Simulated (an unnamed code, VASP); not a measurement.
# YbOs3 in VASP and in the unnamed code

```
CELL_PARAMETERS angstrom
3.96290 0.00000 0.00000
0.00000 3.96290 0.00000
0.00000 0.00000 3.96290
ATOMIC_POSITIONS crystal
Yb 0.00000 0.00000 0.00000
Os 0.00000 0.50000 0.50000
Os 0.50000 0.50000 0.00000
Os 0.50000 0.00000 0.50000
```

Alike in both runs: task single point; functional PBEsol; k mesh 8 × 8 × 8; occupations gaussian, width 0.05 eV; no spin polarisation; Hubbard terms Yb f U = 2.0 eV.

|  | VASP | unnamed code |
| --- | --- | --- |
| version | VASP 6.6.1 | unnamed code |
| potentials or method | VASP PAW PBE potentials, release 64 (Yb, Os) | scalar-relativistic, plane waves, PAW |
| plane-wave cutoff (eV) | 520 | 420 |
| valence electrons in the cell | 48 | 72 |

|  | VASP | unnamed code | unnamed code less VASP |
| --- | --- | --- | --- |
| pressure (GPa) | 1.5 | 0.6 | -0.88 |

VASP's potentials were made for PBE, not for PBEsol. The programs project onto different local orbitals, so the same U acts differently, and such runs can settle in different states. VASP's potentials hold 48 valence electrons a cell and the unnamed code's 72, so a difference there can come from the potentials and not from the codes. The unnamed code's warnings: filled band counts differ across k points.

Neither program's run includes spin-orbit coupling.

Cost of the runs:

- unnamed code: 7 s of wall time on 4 threads (processor not recorded), started by `dft run input.yaml --threads 4 --pin off --max-ram 4096MiB --backend cpu --events-out ev --progress --plain --runs-dir out`.

Each time is that of a single run on a host shared with other jobs, which can slow it. A run may also have computed things that aren't shown. The unnamed code was a development build.
